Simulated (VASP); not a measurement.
# AlNi (NiAs type) (P6_3/mmc) in VASP: notebook

Runs on AlNi (NiAs type). Level: PBE. Tasks: relaxation of shape and atoms at fixed volume.

Everything below comes from runs of VASP 6.6.1. Logs are shortened: lines on timing, memory, paths and dates and some standing lists are left out, and cuts for length are marked.

## (1) The cell of the first run

Symmetry: P6_3/mmc, No. 194, hexagonal system. Conventional cell: a = 3.241 Å, b = 3.241 Å, c = 4.504 Å, α = 90.00°, β = 90.00°, γ = 120.00°. Ni (site symmetry -3m) has 6 Al at 2.18 Å and 2 Ni at 2.25 Å within 2.9 Å. Al (site symmetry -6m2) has 6 Ni at 2.18 Å and 6 Al at 2.93 Å within 3.0 Å.

## (2) Relaxation of shape and atoms at fixed volume, PBE

The input, INCAR:

```
SYSTEM = AlNi
PREC = Accurate ; ENCUT = 600
EDIFF = 1E-6 ; ISMEAR = -1
SIGMA = 0.1 ; LREAL = .False.
LASPH = .True. ; NELM = 100
ALGO = Normal ; ISIF = 4
LWAVE = .False. ; LCHARG = .False.
GGA = PE ; IBRION = 2
NSW = 50 ; EDIFFG = -0.005
```

The input, KPOINTS:

```
regular mesh
0
Gamma
  11 11 7
  0 0 0
```

The input, POSCAR:

```
AlNi
1.0
    3.2409206001      0.0000000000      0.0000000000
   -1.6204603000      2.8067195713      0.0000000000
    0.0000000000      0.0000000000      4.5036752916
Ni Al
2 2
Direct
    0.0000000000      0.0000000000      0.0000000000
    0.0000000000      0.0000000000      0.5000000000
    0.3333333333      0.6666666667      0.2500000000
    0.6666666667      0.3333333333      0.7500000000
```

Potentials or basis: VASP PAW PBE potentials, release 64 (Ni, Al).

On the command line:

```bash
$ cat potpaw_PBE.64/Ni/POTCAR potpaw_PBE.64/Al/POTCAR > POTCAR
$ mpirun -np 1 vasp_std > vasp.out
```

OUTCAR:

```text
SYSTEM = AlNi
   PREC = Accurate
   ENCUT = 600
   EDIFF = 1E-6
   ISMEAR = -1
   LREAL = .False.
   LASPH = .True.
   NELM = 100
   ISIF = 4
   GGA = PE
   IBRION = 2
   NSW = 50
   EDIFFG = -0.005

 ion  position               nearest neighbor table
   1  0.000  0.000  0.000-   3 2.18   4 2.18   3 2.18   4 2.18   4 2.18   3 2.18   2 2.25   2 2.25

   2  0.000  0.000  0.500-   3 2.18   4 2.18   3 2.18   4 2.18   4 2.18   3 2.18   1 2.25   1 2.25

   3  0.333  0.667  0.250-   1 2.18   2 2.18   1 2.18   2 2.18   1 2.18   2 2.18   4 2.93   4 2.93
                             4 2.93   4 2.93   4 2.93   4 2.93
   4  0.667  0.333  0.750-   1 2.18   2 2.18   1 2.18   2 2.18   1 2.18   2 2.18   3 2.93   3 2.93
                             3 2.93   3 2.93   3 2.93   3 2.93

  LATTYP: Found a hexagonal cell.
 ALAT       =     3.2409206001
 C/A-ratio  =     1.3896283949

  Lattice vectors:

 A1 = (   3.2409206001,   0.0000000000,   0.0000000000)
 A2 = (  -1.6204603000,   2.8067195713,   0.0000000000)
 A3 = (   0.0000000000,   0.0000000000,   4.5036752916)

Analysis of symmetry for initial positions (statically):
=====================================================================
 Subroutine PRICEL returns:
 Original cell was already a primitive cell.

 Routine SETGRP: Setting up the symmetry group for a
 hexagonal supercell.

 Subroutine GETGRP returns: Found 24 space group operations
 (whereof 12 operations were pure point group operations)
 out of a pool of 24 trial point group operations.

The static configuration has the point symmetry D_3d.
 The point group associated with its full space group is D_6h.

Analysis of symmetry for dynamics (positions and initial velocities):
=====================================================================
 Subroutine PRICEL returns:
 Original cell was already a primitive cell.

 Routine SETGRP: Setting up the symmetry group for a
 hexagonal supercell.

 Subroutine GETGRP returns: Found 24 space group operations
 (whereof 12 operations were pure point group operations)
 out of a pool of 24 trial point group operations.

The dynamic configuration has the point symmetry D_3d.
 The point group associated with its full space group is D_6h.

 Subroutine INISYM returns: Found 24 space group operations
 (whereof 12 operations are pure point group operations),
 and found     1 'primitive' translations

[... 122 lines left out ...]
   LORBIT       =      0    0 simple, 1 ext, 2 COOP (PROOUT), +10 PAW based schemes
   GGA     = PE    functional components
   LHFCALC =     F    Hartree Fock is set to
   AEXX    =    0.0000 exact exchange contribution
   IVDW    =     0    specifies the selected vdW correction
   LEPSILON=     F    determine dielectric tensor
   LRPA    =     F    only Hartree local field effects (RPA)
 conjugate gradient relaxation of ions
 non-spin polarized calculation
  energy-cutoff  :      600.00
  volume of cell :       40.97
 maximum number of plane-waves:      1386
 NGX is ok and might be reduce to    28

--------------------------------------- Ionic step        1  -------------------------------------------

 number of electron      25.9999993 magnetization

 Free energy of the ion-electron system (eV)
  ---------------------------------------------------
  ext. energy  EPLUGINS =         0.00000000
  ---------------------------------------------------
  free energy    TOTEN  =       -16.79071582 eV

  energy without entropy =      -16.74959145  energy(sigma->0) =      -16.77015363

------------------------ aborting loop because EDIFF is reached ----------------------------------------

  FORCE on cell =-STRESS in cart. coord.  units (eV):
  Direction    XX          YY          ZZ          XY          YZ          ZX
  --------------------------------------------------------------------------------------
  -------------------------------------------------------------------------------------
  Total       19.0967727     19.0967727     23.2007181      0.0000000      0.0000000     -0.0000000
  in kB      746.8546279    746.8546278    907.3556012      0.0000000      0.0000000     -0.0000000
  external PRESSURE =     800.3549523 kB  Pullay stress =       0.0000000 kB
[... 95 lines left out ...]
  FREE ENERGIE OF THE ION-ELECTRON SYSTEM (eV)
  ---------------------------------------------------
  free  energy   TOTEN  =       -16.9276698048 eV

  energy  without entropy=      -16.8846084422  energy(sigma->0) =      -16.90613912

[... ionic steps 4 to 10 ...]

--------------------------------------- Ionic step       11  -------------------------------------------

 number of electron      25.9999895 magnetization

------------------------ aborting loop because EDIFF is reached ----------------------------------------
[... 71 lines left out ...]
--------------------------------------- Ionic step       13  -------------------------------------------

 number of electron      25.9999895 magnetization

 Free energy of the ion-electron system (eV)
  ---------------------------------------------------
  ext. energy  EPLUGINS =         0.00000000
  ---------------------------------------------------
  free energy    TOTEN  =       -19.12589737 eV

  energy without entropy =      -19.07495523  energy(sigma->0) =      -19.10042630

 E-fermi :  12.1153     XC(G=0): -12.8126

 val. band max:       12.1149776675   @ k =   0.1818   0.0000   0.1429
 cond. band min:      12.1186502870   @ k =   0.4545   0.0909   0.0000
 fundamental gap:      0.0036726195
 Fermi energy:        12.1153065558

 k-point     1 :       0.0000    0.0000    0.0000
  band No.  band energies     occupation
      1      -0.2604      2.00000
      2       1.8314      2.00000
      3       3.6422      2.00000
      4       7.4331      2.00000
      5       9.0529      2.00000
      6       9.8185      2.00000
[... 457 lines left out ...]
      4       8.1146      2.00000
      5       8.6122      2.00000
      6       9.1611      2.00000
[... 9 lines left out ...]
     16      18.4144      0.00000
     17      19.4882      0.00000

 [... further k-points ...]

------------------------ aborting loop because EDIFF is reached ----------------------------------------

  FORCE on cell =-STRESS in cart. coord.  units (eV):
  Direction    XX          YY          ZZ          XY          YZ          ZX
  --------------------------------------------------------------------------------------
  -------------------------------------------------------------------------------------
  Total       11.7876740     11.7876740     11.7911657      0.0000000     -0.0000000     -0.0000000
  in kB      461.0034914    461.0034912    461.1400462      0.0000001     -0.0000000     -0.0000000
  external PRESSURE =     461.0490096 kB  Pullay stress =       0.0000000 kB
[... 19 lines left out ...]
  FREE ENERGIE OF THE ION-ELECTRON SYSTEM (eV)
  ---------------------------------------------------
  free  energy   TOTEN  =       -19.1258973664 eV

  energy  without entropy=      -19.0749552279  energy(sigma->0) =      -19.10042630

 reached required accuracy - stopping structural energy minimisation
```

OSZICAR:

```text
N       E                     dE             d eps       ncg     rms          rms(c)
DAV:   1     0.145789005005E+03    0.14579E+03   -0.13113E+04  2176   0.204E+03
DAV:   2    -0.133539853127E+02   -0.15914E+03   -0.15545E+03  2176   0.336E+02
DAV:   3    -0.192527249543E+02   -0.58987E+01   -0.58246E+01  2623   0.878E+01
DAV:   4    -0.193567722329E+02   -0.10405E+00   -0.10381E+00  2591   0.989E+00
[... 128 lines left out ...]
DAV:   1    -0.191260630127E+02   -0.22929E-03   -0.56895E-03  2336   0.666E-01    0.869E-02
DAV:   2    -0.191259406572E+02    0.12236E-03   -0.13900E-04  3013   0.157E-01    0.475E-02
DAV:   3    -0.191259102022E+02    0.30455E-04   -0.14475E-04  2599   0.204E-01    0.308E-02
DAV:   4    -0.191258976410E+02    0.12561E-04   -0.59575E-05  2608   0.135E-01    0.445E-03
DAV:   5    -0.191258973664E+02    0.27458E-06   -0.17465E-06  1426   0.168E-02
  13 F= -.19125897E+02 E0= -.19100426E+02  d E =-.501915E-05
```

Wall time 5 min (1 thread of AMD EPYC 9R45 (Zen 5), shared host); peak memory 0.17 GiB.

What came out:

```
Free energy             : -19.1259 eV
Pressure after relaxing : 46.1 GPa
Band gap on the k mesh  : zero (bands 13 and 14 overlap by 2.72 eV)
```

Final structure:
```
CELL_PARAMETERS angstrom
2.55512 0.00000 0.00000
-1.27756 2.21280 0.00000
0.00000 0.00000 7.24569
ATOMIC_POSITIONS crystal
Ni 0.00000 0.00000 0.00000
Ni 0.00000 0.00000 0.50000
Al 0.33333 0.66667 0.25000
Al 0.66667 0.33333 0.75000
```

Caveat: a cell axis changed by over 15 % at a fixed basis, so the end point is rough. Spin polarisation is off, so any magnetic state and its effect on volume and gap are missing.

## (3) Relaxation of shape and atoms at fixed volume, PBE

This run uses another cell than the first one, of 11.38 Å³/atom.

The input, INCAR:

```
SYSTEM = AlNi
PREC     = Accurate       ! precision mode
ENCUT    = 600            ! plane-wave cutoff, eV
EDIFF    = 1E-6           ! SCF threshold, eV
ISMEAR   = -1             ! smearing method
SIGMA    = 0.1            ! smearing width, eV
LREAL    = .False.        ! projectors in reciprocal space
LASPH    = .True.         ! aspherical terms in the spheres
NELM     = 60             ! most SCF steps
ALGO     = Normal         ! electronic algorithm
ISIF     = 4              ! what is computed and relaxed
LWAVE    = .False.        ! write WAVECAR
LCHARG   = .False.        ! write CHGCAR
GGA      = PE             ! functional
IBRION   = 2              ! ionic algorithm
NSW      = 50             ! ionic steps
EDIFFG   = -0.005         ! ionic threshold
```

The input, KPOINTS:

```
Automatic mesh
0
Gamma
  11 11 7
  0 0 0
```

The input, POSCAR:

```
AlNi
1.0
    3.3567646126      0.0000000000      0.0000000000
   -1.6783823063      2.9070434290      0.0000000000
    0.0000000000      0.0000000000      4.6646554208
Ni Al
2 2
Direct
    0.0000000000      0.0000000000      0.0000000000
    0.0000000000      0.0000000000      0.5000000000
    0.3333333333      0.6666666667      0.2500000000
    0.6666666667      0.3333333333      0.7500000000
```

Potentials or basis: VASP PAW PBE potentials, release 64 (Ni, Al).

On the command line:

```bash
$ cat potpaw_PBE.64/Ni/POTCAR potpaw_PBE.64/Al/POTCAR > POTCAR
$ mpirun -np 1 vasp_std > vasp.out
```

OUTCAR:

```text
SYSTEM = AlNi
   PREC = Accurate
   ENCUT = 600
   EDIFF = 1E-6
   ISMEAR = -1
   LREAL = .False.
   LASPH = .True.
   NELM = 60
   ISIF = 4
   GGA = PE
   IBRION = 2
   NSW = 50
   EDIFFG = -0.005

 ion  position               nearest neighbor table
   1  0.000  0.000  0.000-   3 2.26   4 2.26   3 2.26   4 2.26   4 2.26   3 2.26   2 2.33   2 2.33

   2  0.000  0.000  0.500-   3 2.26   4 2.26   3 2.26   4 2.26   4 2.26   3 2.26   1 2.33   1 2.33

   3  0.333  0.667  0.250-   1 2.26   2 2.26   1 2.26   2 2.26   1 2.26   2 2.26   4 3.03   4 3.03
                             4 3.03   4 3.03   4 3.03   4 3.03
   4  0.667  0.333  0.750-   1 2.26   2 2.26   1 2.26   2 2.26   1 2.26   2 2.26   3 3.03   3 3.03
                             3 3.03   3 3.03   3 3.03   3 3.03

  LATTYP: Found a hexagonal cell.
 ALAT       =     3.3567646126
 C/A-ratio  =     1.3896283949

  Lattice vectors:

[... 308 lines left out ...]

 E-fermi :  10.3932     XC(G=0): -12.1821

 val. band max:       10.3901060017   @ k =   0.3636   0.0909   0.1429
 cond. band min:      10.4027561632   @ k =   0.3636   0.2727   0.4286
 fundamental gap:      0.0126501615
 Fermi energy:        10.3932356908

 k-point     1 :       0.0000    0.0000    0.0000
  band No.  band energies     occupation
      1      -0.7118      2.00000
      2       4.5539      2.00000
      3       5.4977      2.00000
      4       6.4748      2.00000
      5       6.8080      2.00000
      6       6.8080      2.00000
[... 457 lines left out ...]
      4       6.5081      2.00000
      5       6.6587      2.00000
      6       6.8376      2.00000
[... 9 lines left out ...]
     16      16.3218      0.00000
     17      17.5278      0.00000

 [... further k-points ...]

------------------------ aborting loop because EDIFF is reached ----------------------------------------

  FORCE on cell =-STRESS in cart. coord.  units (eV):
  Direction    XX          YY          ZZ          XY          YZ          ZX
  --------------------------------------------------------------------------------------
  -------------------------------------------------------------------------------------
  Total       11.7866280     11.7866280     11.7867645      0.0000000      0.0000000      0.0000000
  in kB      414.8663226    414.8663226    414.8711290      0.0000000      0.0000000      0.0000000
  external PRESSURE =     414.8679247 kB  Pullay stress =       0.0000000 kB
[... 19 lines left out ...]
  FREE ENERGIE OF THE ION-ELECTRON SYSTEM (eV)
  ---------------------------------------------------
  free  energy   TOTEN  =       -18.5563737164 eV

  energy  without entropy=      -18.5091426124  energy(sigma->0) =      -18.53275816

 reached required accuracy - stopping structural energy minimisation
```

CONTCAR:

```text
AlNi
   1.00000000000000
     3.2820121463816281   -0.0000000000000000    0.0000000000000000
    -1.6410060731908140    2.8423058942360901   -0.0000000000000000
     0.0000000000000000    0.0000000000000000    4.8795635236030357
  Ni              Al
     2     2
Direct
     0.0000000000000000    0.0000000000000000    0.0000000000000000
     0.0000000000000000    0.0000000000000000    0.5000000000000000
     0.3333333332999970    0.6666666667000030    0.2500000000000000
     0.6666666667000030    0.3333333332999970    0.7500000000000000

  0.00000000E+00  0.00000000E+00  0.00000000E+00
  0.00000000E+00  0.00000000E+00  0.00000000E+00
  0.00000000E+00  0.00000000E+00  0.00000000E+00
  0.00000000E+00  0.00000000E+00  0.00000000E+00
```

Wall time 97 s (1 thread of AMD EPYC 9R45 (Zen 5), shared host); peak memory 0.19 GiB.

What came out:

```
Free energy               : -18.5564 eV
Energy gained by relaxing : 12.3 meV/atom
Ionic steps               : 4
Pressure after relaxing   : 41.5 GPa
Band gap on the k mesh    : zero (bands 13 and 14 overlap by 4.88 eV)
```

The path:
| step | energy change (eV) | largest force (eV/Å) | pressure (GPa) | volume (Å³) |
| --- | --- | --- | --- | --- |
| 1 | 0.0000 | 0.0000 | 43.41 | 45.52 |
| 2 | -0.0340 | 0.0000 | 42.59 | 45.52 |
| 3 | -0.0491 | 0.0000 | 41.42 | 45.52 |
| 4 | -0.0492 | 0.0000 | 41.49 | 45.52 |

Final structure:
```
Ni Al
1.0
     3.28201    0.00000    0.00000
    -1.64101    2.84231    0.00000
     0.00000    0.00000    4.87956
Ni Al
2 2
Direct
  0.00000 0.00000 0.00000
  0.00000 0.00000 0.50000
  0.33333 0.66667 0.25000
  0.66667 0.33333 0.75000
```

Levels at points of the mesh, in eV from the Fermi level:
```
           k point  band 10  band 11  band 12  band 13  band 14  band 15  band 16  band 17
(0.00, 0.00, 0.00)    -2.71    -1.57    -1.57     0.56     5.46     5.46     8.43     8.43
```
